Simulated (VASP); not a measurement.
The system is Be13Zn3Se16.

```xyz
64
Lattice="10.4494 0.0000 0.0000 0.0000 10.4494 0.0000 0.0000 0.0000 10.4494" Properties=species:S:1:pos:R:3 pbc="T T T"
Be   10.4318    0.0319    0.0081
Be   10.4402   10.4378    5.2061
Be   10.4490    5.2330    5.2002
Be    5.2261   10.4444    0.0103
Be    5.2355    0.0136    5.2362
Be    5.1732    5.2115    0.0283
Be    5.2084    5.2455    5.2251
Be    2.6072    2.5831   10.4450
Be    2.5982    7.8640    0.0205
Be    2.5734    7.8299    5.2288
Be    7.8256    2.5919   10.4429
Be    7.8159    2.6095    5.2201
Be    7.8264    7.8461    5.2228
Be    2.6130    0.0430    2.6322
Be    2.5866   10.4197    7.8560
Be    2.5859    5.2123    2.6095
Be    2.5728    5.2139    7.8802
Be    7.8475   10.4308    2.6133
Be    7.8265    5.2329    2.6321
Be    7.8147    5.2197    7.8121
Be    0.0031    2.6071    2.5783
Be   10.4408    2.6040    7.8000
Be   10.4456    7.8473    2.6627
Be    5.2426    2.6130    2.5725
Be    5.2315    2.6225    7.8403
Be    5.1956    7.8307    2.6004
Zn   10.4438    5.2103    0.0095
Zn    2.6463    2.6097    5.2180
Zn    7.8452    7.8436   10.4488
Zn    7.8306   10.4369    7.8083
Zn   10.4365    7.8813    7.8177
Zn    5.2330    7.8354    7.8673
Se    1.3021    1.3232    1.3069
Se    1.3177    1.2924    6.4890
Se    1.3219    6.5285    1.3222
Se    1.2931    6.5277    6.5643
Se    6.5385    1.3110    1.2995
Se    6.5136    1.2874    6.5571
Se    6.5523    6.5095    1.3295
Se    6.5212    6.5131    6.5759
Se    3.9053    3.9325    1.3199
Se    3.8893    3.9202    6.5387
Se    3.9251    9.1709    1.2965
Se    3.9189    9.1854    6.5504
Se    9.1168    3.9442    1.3029
Se    9.1543    3.9155    6.5422
Se    9.1559    9.1131    1.3254
Se    9.1453    9.1453    6.5295
Se    3.8996    1.2946    3.9017
Se    3.9062    1.3175    9.1580
Se    3.8772    6.5166    3.8996
Se    3.9467    6.5231    9.1451
Se    9.1453    1.3200    3.9115
Se    9.1006    1.2846    9.1205
Se    9.1260    6.5373    3.8977
Se    9.1466    6.5380    9.1096
Se    1.2869    3.9378    3.9227
Se    1.3319    3.8707    9.1259
Se    1.3150    9.1447    3.9174
Se    1.3029    9.1425    9.1448
Se    6.5020    3.9598    3.9296
Se    6.5356    3.8912    9.1574
Se    6.5389    9.1663    3.8804
Se    6.5324    9.1347    9.0997
```

```yaml
Program: VASP 6.6.1
Task: relaxation of volume and atoms at fixed shape
Functional: PBEsol
Potentials_or_basis: VASP PAW PBE potentials, release 64 (Be, Zn, Se)
Cutoff: 500 eV
k_mesh: 1 × 1 × 1, shifted
Occupations: fermi-dirac, width 0.05 eV
Spin: no spin polarisation
```

At the start: pressure 1.8 GPa; volume 17.83 Å³/atom.

Q: Where does the relaxation end?

A: Over 14 steps the energy falls by 55.6 meV/atom and the volume is 17.88 Å³/atom (+0.3 %); space group P1 (No. 1, to 0.1 Å) before and after.

The path:
| step | energy change (eV) | largest force (eV/Å) | pressure (GPa) | volume (Å³) |
| --- | --- | --- | --- | --- |
| 1 | 0.0000 | 2.8120 | 1.76 | 1140.96 |
| 2 | -2.7253 | 0.8709 | -1.45 | 1173.67 |
| 3 | -2.8304 | 0.7431 | -2.09 | 1182.18 |
| 4 | -3.3436 | 0.5768 | 0.06 | 1145.28 |
| 5 | -3.3596 | 0.5716 | 0.56 | 1137.59 |
| 6 | -3.4841 | 0.2338 | 0.24 | 1141.44 |
| 7 | -3.5167 | 0.2050 | -0.02 | 1144.71 |
| 8 | -3.5421 | 0.0999 | -0.05 | 1145.06 |
| 9 | -3.5464 | 0.0810 | -0.06 | 1145.28 |
| 10 | -3.5531 | 0.0459 | 0.04 | 1143.76 |
| 11 | -3.5549 | 0.0463 | 0.13 | 1142.48 |
| 12 | -3.5577 | 0.0354 | -0.07 | 1145.53 |
| 13 | -3.5577 | 0.0355 | -0.06 | 1145.31 |
| 14 | -3.5591 | 0.0216 | -0.01 | 1144.57 |

Final structure:
```
Be Zn Se
1.0
    10.46037    0.00000    0.00000
     0.00000   10.46037    0.00000
     0.00000    0.00000   10.46037
Be Zn Se
26 6 32
Direct
  0.00545 0.00595 0.00640
  0.99858 0.99984 0.49426
  0.99732 0.49924 0.49644
  0.49502 0.00492 0.00468
  0.49811 0.00006 0.49373
  0.49564 0.49420 0.00328
  0.50140 0.50012 0.49748
  0.25178 0.24772 0.99954
  0.25197 0.75257 0.00589
  0.24959 0.74970 0.49593
  0.74705 0.24991 0.00252
  0.74799 0.25170 0.49721
  0.74880 0.74654 0.49081
  0.25002 0.99838 0.24774
  0.24896 0.00238 0.75162
  0.25086 0.50204 0.25040
  0.25185 0.49739 0.74985
  0.74969 0.00227 0.25230
  0.74532 0.49685 0.25446
  0.74642 0.49137 0.74362
  0.99609 0.24879 0.25001
  0.99928 0.24859 0.74955
  0.00226 0.75331 0.25500
  0.50128 0.24912 0.24721
  0.49959 0.25218 0.75169
  0.49691 0.74900 0.25238
  0.00291 0.49619 0.00295
  0.25022 0.25106 0.50078
  0.74905 0.74955 0.00919
  0.75086 0.00835 0.74731
  0.00534 0.75186 0.74629
  0.49491 0.74713 0.74793
  0.12781 0.12901 0.12877
  0.11468 0.11606 0.63098
  0.13184 0.63528 0.13454
  0.13449 0.61484 0.61500
  0.62503 0.12500 0.12569
  0.61371 0.13497 0.61433
  0.61380 0.61451 0.13550
  0.63224 0.61806 0.61491
  0.37247 0.37218 0.12714
  0.38507 0.38432 0.63265
  0.37646 0.87558 0.12725
  0.36509 0.88376 0.61544
  0.86414 0.36784 0.13411
  0.87582 0.37164 0.62265
  0.88520 0.88493 0.13560
  0.87196 0.87414 0.60553
  0.38081 0.11881 0.36396
  0.37578 0.12657 0.87497
  0.37540 0.62508 0.37645
  0.36467 0.61652 0.88575
  0.87401 0.12699 0.37603
  0.88373 0.13493 0.88637
  0.87485 0.62431 0.37140
  0.86472 0.61542 0.86462
  0.11628 0.38162 0.36525
  0.13367 0.36506 0.86625
  0.12687 0.87725 0.37527
  0.13357 0.88335 0.88600
  0.62232 0.37335 0.37507
  0.62407 0.37361 0.87678
  0.62410 0.87409 0.37278
  0.61549 0.88515 0.88395
```

Caveat: the PAW data sets were made with another functional, which shifts forces and pressure a little.

Cost: the PBEsol cell relaxation behind this (64 atoms in its input) took 1.8 h (wall time) on one MPI rank of Intel Xeon Platinum 8259CL (Skylake/Cascade Lake). Command: `mpirun -np 1 vasp_std > vasp.out`. The host was shared with other jobs, which can slow a run.
